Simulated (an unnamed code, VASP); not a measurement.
**Two plane-wave programs on CdTeO4**

Contents of INCAR:

```
SYSTEM = CdTeO4
PREC = Accurate ; ENCUT = 600
EDIFF = 1E-6 ; ISMEAR = 0
SIGMA = 0.1 ; LREAL = .False.
LASPH = .True. ; NELM = 80
ALGO = Normal ; ISIF = 3
LWAVE = .False. ; LCHARG = .False.
GGA = PE ; IBRION = 2
NSW = 100 ; EDIFFG = -0.01
```

Contents of KPOINTS:

```
regular mesh
0
Gamma
  12 12 6
  0 0 0
```

The input POSCAR:

```
CdTeO4
1.0
    3.8036994540      0.0000000000      0.0000000000
   -1.9018497270      3.2941003556      0.0000000000
    0.0000000000      0.0000000000      7.7045507859
Cd Te O
1 1 4
Direct
    0.0000000000      0.0000000000      0.5000000000
    0.0000000000      0.0000000000      0.0000000000
    0.3333333333      0.6666666667      0.0000000000
    0.6666666667      0.3333333333      0.0000000000
    0.0000000000      0.0000000000      0.7519372856
    0.0000000000      0.0000000000      0.2480627144
```

Input for the unnamed code:

```yaml
crystal:
  lattice:
    - [3.803699454, 0.0, 0.0]
    - [-1.901849727, 3.2941003556, 0.0]
    - [0.0, 0.0, 7.7045507859]
  atoms:
    - { symbol: Cd, position: [0.0, 0.0, 0.5] }
    - { symbol: Te, position: [0.0, 0.0, 0.0] }
    - { symbol: O, position: [0.3333333333, 0.6666666667, 0.0] }
    - { symbol: O, position: [0.6666666667, 0.3333333333, 0.0] }
    - { symbol: O, position: [0.0, 0.0, 0.7519372856] }
    - { symbol: O, position: [0.0, 0.0, 0.2480627144] }
basis:
  ecutwfc: 420
kpoints:
  mp_grid: { grid: [12, 12, 6] }
hamiltonian:
  xc: pbe
scf:
  occupations: { method: gaussian, width: 0.1 }
output:
  forces: true
  stress: true
  eigenvalues: true
  write_density: true
  write_potential: true
  elf: true
  volumetric_format: npy
relax:
  adjacent_minimum: "off"
  f_tol: 0.01
  max_steps: 80
  cell: { stress_tol: 0.05 }
```

Alike in both runs: task relaxation of cell and atoms; functional PBE; k mesh 12 × 12 × 6; occupations gaussian, width 0.1 eV; no spin polarisation.

```csv
,VASP,unnamed code
version,VASP 6.6.1,unnamed code
potentials or method,"VASP PAW PBE potentials, release 64 (Cd, Te, O)","scalar-relativistic, plane waves, PAW"
plane-wave cutoff (eV),600,420
valence electrons in the cell,42,60
```

```tsv
	VASP	unnamed code	unnamed code less VASP
gap on the k mesh at the Fermi level, each at its own relaxed structure (eV)	none	none	-
relaxed volume (Å³/atom)	16.02	16.06	+0.046
relaxed length of the cell vector where the two differ most in proportion (Å)	7.725	7.700	-0.0257
```

A gap of «none» marks a metal or a gap that the smearing closes. VASP's potentials hold 42 valence electrons a cell and the unnamed code's 60, so a difference there can come from the potentials and not from the codes.

Neither program's run includes spin-orbit coupling.

Time and hardware:

- unnamed code: 112 s of wall time on 1 thread of an Intel Xeon at 2.5 GHz (Skylake/Cascade Lake), started by `dft run input.yaml --threads 1 --pin off --max-ram 2560MiB --backend cpu --events-out ev --progress --plain --runs-dir out`.

Each run was timed once on a shared host, so it is rough. The unnamed code's time covers its whole relaxation, of 4 steps. The unnamed code was a development build. These times show the scale of the cost.
